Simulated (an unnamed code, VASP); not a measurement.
## TiTe2 in VASP and in the unnamed code

```
Ti Te
1.0
     1.88006    1.08545    6.81515
    -1.88006    1.08545    6.81515
     0.00000   -2.17091    6.81515
Ti Te
1 2
Cartesian
  0.0000 0.0000 -0.0062
  0.0000 0.0000 8.5694
  0.0000 0.0000 5.0672
```

Alike in both runs: task single point; functional r2SCAN; k mesh 8 × 8 × 8; occupations fermi-dirac, width 0.02 eV; no spin polarisation.

|  | VASP | unnamed code |
| --- | --- | --- |
| version | VASP 6.6.1 | unnamed code |
| potentials or method | VASP PAW PBE potentials, release 64 (Ti_sv, Te) | plane waves, PAW |
| plane-wave cutoff (eV) | 520 | 500 |
| valence electrons in the cell | 24 | 44 |

|  | VASP | unnamed code | unnamed code less VASP |
| --- | --- | --- | --- |
| pressure (GPa) | 1.1 | 1.0 | -0.11 |
| traceless stress, the component that is largest in VASP (GPa) | 0.05 | 0.02 | -0.031 |
| rms of the force components (eV/Å) | 0.002 | 0.013 | +0.0107 |

VASP's potentials were made for PBE, not for r2SCAN. Atom by atom the forces differ by 0.013 eV/Å (rms over components). The functional is the same, so the differences come from potentials, cutoffs and numerics. VASP's potentials hold 24 valence electrons a cell and the unnamed code's 44, so a difference there can come from the potentials and not from the codes.

Spin-orbit coupling is off throughout.

Time and hardware:

- unnamed code: 21 s of wall time on 2 threads of an Arm Neoverse V1, started by `dft run input.yaml --threads 2 --pin off --max-ram 2764MiB --backend cpu --events-out ev --progress --plain --runs-dir out`.

Each time is that of a single run on a host shared with other jobs, which can slow it. A run may also have computed things that aren't shown. The unnamed code was a development build. These times show the scale of the cost.
